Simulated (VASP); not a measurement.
# EuAl4Si2Rh (P4/mmm) in VASP: single point with PBE

Aim: the single point of EuAl4Si2Rh with PBE.

Everything below comes from runs of VASP 6.6.1. Logs are shortened: lines on timing, memory, paths and dates and some standing lists are left out, and cuts for length are marked.

## (1) The cell of the first run

Symmetry: P4/mmm, No. 123, tetragonal system. Conventional cell: a = 4.189 Å, b = 4.189 Å, c = 8.249 Å, α = 90.00°, β = 90.00°, γ = 90.00°. Within 4.2 Å of Eu (site symmetry 4/mmm) lie 8 Si at 3.19 Å and 8 Al at 3.44 Å and 2 Rh at 4.12 Å and 4 Eu at 4.19 Å. Within 3.3 Å of Al (site symmetry 2mm) lie 2 Rh at 2.52 Å and 2 Si at 2.61 Å and 5 Al at 2.79 to 2.96 Å. Within 3.1 Å of Si (site symmetry 4mm) lie 1 Si at 2.34 Å and 4 Al at 2.61 Å. Within 3.3 Å of Rh (site symmetry 4/mmm) lie 8 Al at 2.52 Å.

## (2) Single point, PBE, collinear spin, ferromagnetic start

The input, INCAR:

```
  PREC = Accurate
  ENCUT = 520
  EDIFF = 1E-6
  ISMEAR = 0
  SIGMA = 0.05
  LREAL = Auto
  LASPH = True
  NELM = 150
  ALGO = Normal
  ISIF = 2
  LWAVE = False
  LCHARG = False
  ISPIN = 2
  MAGMOM = 7.38 7.38 0 0 0 0 0 0 0 0 0 0 0 0 0 0
  LORBIT = 11
  LMAXMIX = 6
  GGA = PE
  NBANDS = 70
```

The input, KPOINTS:

```
Automatic mesh
0
Gamma
  4 4 3
  0.5 0.5 0
```

The input, POSCAR:

```
EuAl4Si2Rh
1.0
    4.1891410022     -4.1891410022      0.0000000000
    4.1891410022      4.1891410022      0.0000000000
    0.0000000000      0.0000000000      8.2491454376
Eu Al Si Rh
2 8 4 2
Direct
    1.0000000000      0.0000000000      0.5000000000
    0.5000000000      0.5000000000      0.5000000000
    0.2500000000      0.7500000000      0.1688354220
    0.7500000000      0.2500000000      0.1688354220
    0.7500000000      0.7500000000      0.1688354220
    0.2500000000      0.2500000000      0.1688354220
    0.2500000000      0.7500000000      0.8311645780
    0.7500000000      0.2500000000      0.8311645780
    0.7500000000      0.7500000000      0.8311645780
    0.2500000000      0.2500000000      0.8311645780
    0.0000000000      0.5000000000      0.3579869347
    0.5000000000      0.0000000000      0.3579869347
    0.0000000000      0.5000000000      0.6420130653
    0.5000000000      0.0000000000      0.6420130653
    0.0000000000      0.0000000000      0.0000000000
    0.5000000000      0.5000000000      0.0000000000
```

Potentials or basis: VASP PAW PBE potentials, release 64 (Eu, Al, Si, Rh_pv).

Command:

```bash
cat potpaw_PBE.64/Eu/POTCAR potpaw_PBE.64/Al/POTCAR potpaw_PBE.64/Si/POTCAR potpaw_PBE.64/Rh_pv/POTCAR > POTCAR
mpirun -np 1 vasp_std > vasp.out
```

OUTCAR:

```text
PREC = Accurate
   ENCUT = 520
   EDIFF = 1E-6
   ISMEAR = 0
   LREAL = Auto
   LASPH = True
   NELM = 150
   ISIF = 2
   ISPIN = 2
   LORBIT = 11
   GGA = PE

 ion  position               nearest neighbor table
   1  0.000  0.000  0.500-  11 3.19  12 3.19  13 3.19  14 3.19  11 3.19  13 3.19  12 3.19  14 3.19
                             3 3.44   4 3.44   5 3.44   6 3.44   7 3.44   8 3.44   9 3.44  10 3.44
   2  0.500  0.500  0.500-  11 3.19  12 3.19  13 3.19  14 3.19  12 3.19  14 3.19  11 3.19  13 3.19
                             3 3.44   4 3.44   5 3.44   6 3.44   7 3.44   8 3.44   9 3.44  10 3.44
   3  0.250  0.750  0.169-  15 2.52  16 2.52  11 2.61  12 2.61   7 2.79   6 2.96   5 2.96   6 2.96
                             5 2.96   2 3.44   1 3.44
   4  0.750  0.250  0.169-  15 2.52  16 2.52  11 2.61  12 2.61   8 2.79   6 2.96   5 2.96   5 2.96
                             6 2.96   2 3.44   1 3.44
   5  0.750  0.750  0.169-  15 2.52  16 2.52  11 2.61  12 2.61   9 2.79   4 2.96   3 2.96   4 2.96
                             3 2.96   2 3.44   1 3.44
   6  0.250  0.250  0.169-  15 2.52  16 2.52  11 2.61  12 2.61  10 2.79   4 2.96   3 2.96   3 2.96
                             4 2.96   2 3.44   1 3.44
   7  0.250  0.750  0.831-  15 2.52  16 2.52  13 2.61  14 2.61   3 2.79   9 2.96  10 2.96  10 2.96
                             9 2.96   2 3.44   1 3.44
   8  0.750  0.250  0.831-  15 2.52  16 2.52  13 2.61  14 2.61   4 2.79   9 2.96  10 2.96   9 2.96
                            10 2.96   2 3.44   1 3.44
   9  0.750  0.750  0.831-  15 2.52  16 2.52  13 2.61  14 2.61   5 2.79   7 2.96   8 2.96   8 2.96
                             7 2.96   2 3.44   1 3.44
  10  0.250  0.250  0.831-  15 2.52  16 2.52  13 2.61  14 2.61   6 2.79   7 2.96   8 2.96   7 2.96
                             8 2.96   2 3.44   1 3.44
  11  0.000  0.500  0.358-  13 2.34   4 2.61   5 2.61   6 2.61   3 2.61   2 3.19   1 3.19   1 3.19
[... 17 lines left out ...]
 A1 = (   4.1891410022,  -4.1891410022,   0.0000000000)
 A2 = (   4.1891410022,   4.1891410022,   0.0000000000)
 A3 = (   0.0000000000,   0.0000000000,   8.2491454376)

Analysis of symmetry for initial positions (statically):
=====================================================================
 Subroutine PRICEL returns following result:

  LATTYP: Found a simple tetragonal cell.
 ALAT       =     4.1891410022
 C/A-ratio  =     1.9691734972
[... 12 lines left out ...]
 Subroutine GETGRP returns: Found 16 space group operations
 (whereof 16 operations were pure point group operations)
 out of a pool of 16 trial point group operations.

The static configuration has the point symmetry D_4h.

Analysis of symmetry for dynamics (positions and initial velocities):
=====================================================================
 Subroutine PRICEL returns following result:

  LATTYP: Found a simple tetragonal cell.
 ALAT       =     4.1891410022
 C/A-ratio  =     1.9691734972
[... 12 lines left out ...]
 Subroutine GETGRP returns: Found 16 space group operations
 (whereof 16 operations were pure point group operations)
 out of a pool of 16 trial point group operations.

The dynamic configuration has the point symmetry D_4h.

Analysis of structural, dynamic, and magnetic symmetry:
=====================================================================
 Subroutine PRICEL returns following result:

  LATTYP: Found a simple tetragonal cell.
 ALAT       =     4.1891410022
 C/A-ratio  =     1.9691734972
[... 12 lines left out ...]
 Subroutine GETGRP returns: Found 16 space group operations
 (whereof 16 operations were pure point group operations)
 out of a pool of 16 trial point group operations.

The overall configuration has the point symmetry D_4h.

 Subroutine INISYM returns: Found 16 space group operations
 (whereof 16 operations are pure point group operations),
 and found     2 'primitive' translations

----------------------------------------------------------------------------------------

                                     Primitive cell

  volume of cell :     144.7634

  direct lattice vectors                    reciprocal lattice vectors
     0.000000000 -4.189141002  0.000000000     0.000000000 -0.238712423  0.000000000
     4.189141002  0.000000000  0.000000000     0.238712423  0.000000000  0.000000000
[... 69 lines left out ...]
   PREC   = accura    normal or accurate (medium, high low for compatibility)
   ISTART =      0    job   : 0-new  1-cont  2-samecut
   ICHARG =      2    charge: 1-file 2-atom 10-const
   ISPIN  =      2    spin polarized calculation?
   LNONCOLLINEAR =      F non collinear calculations
   LSORBIT =      F    spin-orbit coupling
   LASPH  =      T    aspherical Exc in radial PAW
   ENCUT  =  520.0 eV  38.22 Ry    6.18 a.u.  11.02 11.02 15.34*2*pi/ulx,y,z
   NELM   =    150;   NELMIN=  2; NELMDL= -5     # of ELM steps
   EDIFF  = 0.1E-05   stopping-criterion for ELM
   LREAL  =      T    real-space projection
   EDIFFG = 0.1E-04   stopping-criterion for IOM
   NSW    =      0    number of steps for IOM
   IBRION =     -1    ionic relax: 0-MD 1-quasi-New 2-CG
   NFREE  =      0    steps in history (QN), initial steepest desc. (CG)
   ISIF   =      2    stress and relaxation
   ISYM   =      2    0-nonsym 1-usesym 2-fastsym
   POTIM  = 0.5000    time-step for ionic-motion
   TEBEG  =    0.0;   TEEND  =   0.0 temperature during run
   PSTRESS=    0.0 pullay stress
   NELECT =     104.0000    total number of electrons
   NUPDOWN=      -1.0000    fix difference up-down
   EMIN   =  10.00;   EMAX   =-10.00  energy-range for DOS
   EFERMI =   0.00;   METHOD = LEGACY
   ISMEAR =     0;   SIGMA  =   0.05  broadening in eV -4-tet -1-fermi 0-gaus
   EFERMI_NEDOS =   21; number of points for ismear=-14 and -15
   IALGO  =     38    algorithm
   IMIX   =      4    mixing-type and parameters
     AMIX     =   0.40;   BMIX     =  1.00
     AMIX_MAG =   1.60;   BMIX_MAG =  1.00
  volume/ion in A,a.u.               =      18.10       122.11
  Fermi-wavevector in a.u.,A,eV,Ry     =   1.163741  2.199151 18.426274  1.354293
  Thomas-Fermi vector in A             =   2.300287
   LORBIT       =     11    0 simple, 1 ext, 2 COOP (PROOUT), +10 PAW based schemes
   GGA     = PE    functional components
   LHFCALC =     F    Hartree Fock is set to
   AEXX    =    0.0000 exact exchange contribution
   IVDW    =     0    specifies the selected vdW correction
   LEPSILON=     F    determine dielectric tensor
   LRPA    =     F    only Hartree local field effects (RPA)
 spin polarized calculation
 Gauss-broadening in eV      SIGMA  =   0.05
  energy-cutoff  :      520.00
  volume of cell :      289.53
 maximum number of plane-waves:      7828
 NGX is ok and might be reduce to    48
   NGX = 23   NGY = 23   NGZ = 31

 number of electron     103.9999997 magnetization      13.5998066

 Free energy of the ion-electron system (eV)
  ---------------------------------------------------
  ext. energy  EPLUGINS =         0.00000000
  ---------------------------------------------------
  free energy    TOTEN  =       -98.55064551 eV

  energy without entropy =      -98.54231040  energy(sigma->0) =      -98.54647796

 E-fermi :   7.3142     XC(G=0): -10.5249

 val. band max:        7.2942273578   @ k =   0.3750   0.3750   0.3333
 cond. band min:       7.3261297221   @ k =   0.3750   0.3750   0.3333
 fundamental gap:      0.0319023644
 Fermi energy:         7.3142332292

 spin component 1

 k-point     1 :       0.1250    0.1250    0.0000
  band No.  band energies     occupation
      1     -39.1751      1.00000
      2     -39.1747      1.00000
      3     -39.1731      1.00000
      4     -39.1727      1.00000
      5     -39.1477      1.00000
      6     -39.1471      1.00000
[... 391 lines left out ...]
     63       8.3525      0.00000
     64       8.8068      0.00000
 Fermi energy:         7.3142332292

 spin component 2

 k-point     1 :       0.1250    0.1250    0.0000
  band No.  band energies     occupation
      1     -39.1756      1.00000
      2     -39.1753      1.00000
      3     -39.1736      1.00000
      4     -39.1733      1.00000
      5     -39.1513      1.00000
      6     -39.1507      1.00000
[... 391 lines left out ...]
     63      11.1173      0.00000
     64      11.2867      0.00000
 [bands above 64 left out]

------------------------ aborting loop because EDIFF is reached ----------------------------------------

  FORCE on cell =-STRESS in cart. coord.  units (eV):
  Direction    XX          YY          ZZ          XY          YZ          ZX
  --------------------------------------------------------------------------------------
  -------------------------------------------------------------------------------------
  Total       -0.4035034     -0.4035034      0.2159543      0.0000000      0.0000000      0.0000000
  in kB       -2.2328981     -2.2328981      1.1950431      0.0000000      0.0000000      0.0000000
  external PRESSURE =      -1.0902510 kB  Pullay stress =       0.0000000 kB

 VOLUME and BASIS-vectors are now :
 -----------------------------------------------------------------------------
  energy-cutoff  :      520.00
  volume of cell :      289.53
      direct lattice vectors                 reciprocal lattice vectors
     4.189141002 -4.189141002  0.000000000     0.119356212 -0.119356212  0.000000000
     4.189141002  4.189141002  0.000000000     0.119356212  0.119356212  0.000000000
     0.000000000  0.000000000  8.249145438     0.000000000  0.000000000  0.121224678

 POSITION                                       TOTAL-FORCE (eV/Angst)
 -----------------------------------------------------------------------------------
      0.00000      0.00000      4.12457        -0.000000      0.000000     -0.000000
      4.18914      0.00000      4.12457         0.000000     -0.000000     -0.000000
      4.18914      2.09457      1.39275         0.000000     -0.000000     -0.055112
      4.18914     -2.09457      1.39275        -0.000000     -0.000000     -0.055112
      6.28371      0.00000      1.39275         0.000000      0.000000     -0.055112
      2.09457      0.00000      1.39275         0.000000     -0.000000     -0.055112
[... 8 lines left out ...]
      0.00000      0.00000      0.00000         0.000000     -0.000000     -0.000000
      4.18914      0.00000      0.00000        -0.000000     -0.000000     -0.000000
 -----------------------------------------------------------------------------------
    total drift:                               -0.000000     -0.000000     -0.000000

  FREE ENERGIE OF THE ION-ELECTRON SYSTEM (eV)
  ---------------------------------------------------
  free  energy   TOTEN  =       -98.5506455121 eV

  energy  without entropy=      -98.5423103982  energy(sigma->0) =      -98.54647796

 total charge

# of ion       s       p       d       f       tot
--------------------------------------------------
    1        2.028   5.730   0.422   6.581  14.761
    2        2.028   5.730   0.422   6.581  14.761
    3        0.404   0.367   0.000   0.000   0.771
    4        0.404   0.367   0.000   0.000   0.771
    5        0.404   0.367   0.000   0.000   0.771
    6        0.404   0.367   0.000   0.000   0.771
[... 8 lines left out ...]
   15        0.438   6.341   7.338   0.000  14.117
   16        0.438   6.341   7.338   0.000  14.117
--------------------------------------------------
tot         11.199  30.785  15.520  13.163  70.667

 magnetization (x)

# of ion       s       p       d       f       tot
--------------------------------------------------
    1       -0.014  -0.110   0.088   6.540   6.504
    2       -0.014  -0.110   0.088   6.540   6.504
    3       -0.002  -0.002   0.000   0.000  -0.004
    4       -0.002  -0.002   0.000   0.000  -0.004
    5       -0.002  -0.002   0.000   0.000  -0.004
    6       -0.002  -0.002   0.000   0.000  -0.004
[... 8 lines left out ...]
   15       -0.003  -0.009  -0.001   0.000  -0.012
   16       -0.003  -0.009  -0.001   0.000  -0.012
--------------------------------------------------
tot         -0.071  -0.312   0.174  13.079  12.871
```

Wall time 18 min (1 thread of Intel Xeon Platinum 8488C (Sapphire Rapids), shared host); peak memory 0.58 GiB.

What came out:

```
Free energy                                           : -98.5506 eV
Pressure                                              : -0.1 GPa
Largest force                                         : 0.085 eV/Å
Net moment                                            : 13.60 μB per cell
Site moments                                          : Eu +6.50; Al -0.00; Si -0.02; Rh -0.01 μB
Valence electrons inside the program's atomic spheres : Eu 14.76; Al 0.77; Si 1.69; Rh 14.12
```

Forces in eV/Å, atoms in the order of the input:
```
Eu   0.000  0.000  0.000
Eu   0.000  0.000  0.000
Al   0.000  0.000 -0.055
Al   0.000  0.000 -0.055
Al   0.000  0.000 -0.055
Al   0.000  0.000 -0.055
Al   0.000  0.000  0.055
Al   0.000  0.000  0.055
Al   0.000  0.000  0.055
Al   0.000  0.000  0.055
Si   0.000  0.000  0.085
Si   0.000  0.000  0.085
Si   0.000  0.000 -0.085
Si   0.000  0.000 -0.085
Rh   0.000  0.000  0.000
Rh   0.000  0.000  0.000
```

Caveat: spin-orbit coupling is left out, which moves the levels of the heavy elements; without U or exact exchange the f levels are misplaced, which can close gaps and shift moments and volumes. The state reached can hang on the start; a lower one may exist.
